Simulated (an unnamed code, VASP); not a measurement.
**Cd in VASP and in the unnamed code**

```
Cd
1.0
     3.04938    0.00000    0.00000
    -1.52469    2.64084    0.00000
     0.00000    0.00000   27.29250
Cd
5
Direct
  0.00000 0.00000 0.29699
  0.33333 0.66667 0.40028
  0.00000 0.00000 0.50000
  0.33333 0.66667 0.59972
  0.00000 0.00000 0.70301
```

Alike in both runs: functional PBE; k mesh 14 × 14 × 1; occupations fermi-dirac, width 0.1 eV; no spin polarisation.

The unnamed code relaxed the structure, and its values are those at the end. VASP's run is a single point on that final structure, the one shown.

```csv
,VASP,unnamed code
version,VASP 6.6.1,unnamed code
potentials or method,"VASP PAW PBE potentials, release 64 (Cd), cutoff 520 eV","all-electron LAPW, scalar-relativistic"
```

```csv
,VASP,unnamed code,unnamed code less VASP
rms of the force components (eV/Å),0.004,0.001,-0.0028
```

The unnamed code ran all-electron here, and VASP with PAW potentials.

How long it took:

|  | VASP | unnamed code |
| --- | --- | --- |
| wall time | not given | 85 s |
| run on | 1 core | 2 threads |
| processor | AMD EPYC 9R45 (Zen 5) | Arm Neoverse V2 |
| launch command | `mpirun -np 1 vasp_std > vasp.out` | `dft run input.yaml --threads 2 --pin off --max-ram 4096MiB --backend cpu --events-out ev --progress --plain --runs-dir out` |

Each run was timed once on a host shared with other jobs, which can slow it. The unnamed code's time covers its whole relaxation, of 2 steps. The unnamed code was a development build. These times show the scale of the cost.
